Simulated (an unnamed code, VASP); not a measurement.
## One calculation of SnSe2, two programs

```xyz
6
Lattice="3.8524 0.0000 0.0000 0.0000 3.8524 0.0000 0.0000 0.0000 14.2296" Properties=species:S:1:pos:R:3 pbc="T T T"
Sn    0.0000    0.0000    7.1148
Sn    1.9262    1.9262    0.0000
Se    0.0000    1.9262   12.6699
Se    0.0000    1.9262    5.5551
Se    1.9262    0.0000    8.6745
Se    1.9262    0.0000    1.5597
```

Alike in both runs: task relaxation of cell and atoms; functional PBE; k mesh 6 × 6 × 2; occupations gaussian, width 0.1 eV; no spin polarisation.

|  | VASP | unnamed code |
| --- | --- | --- |
| version | VASP 6.6.1 | unnamed code |
| potentials or method | VASP PAW PBE potentials, release 64 (Sn_d, Se), cutoff 600 eV | scalar-relativistic, plane waves, PAW |
| valence electrons in the cell | 52 | 92 |

|  | VASP | unnamed code | unnamed code less VASP |
| --- | --- | --- | --- |
| gap on the k mesh at the Fermi level, each at its own relaxed structure (eV) | 0.55 | 0.47 | -0.080 |
| relaxed volume (Å³/atom) | 38.44 | 36.62 | -1.825 |
| relaxed cell length with the largest relative difference (Å) | 14.749 | 13.933 | -0.8165 |

One of these differences is far larger than is usual between the two programs; its cause wasn't traced. VASP's potentials hold 52 valence electrons a cell and the unnamed code's 92, so a difference there can come from the potentials and not from the codes.

How long it took:

- unnamed code: 137 s of wall time on 1 thread of an Arm Neoverse N1, started by `dft run input.yaml --threads 1 --pin off --max-ram 2560MiB --backend cpu --events-out ev --progress --plain --runs-dir out`.

Each run was timed once on a shared host, so it is rough. The unnamed code's time covers its whole relaxation, of 5 steps. The unnamed code was a development build. These times show the scale of the cost.
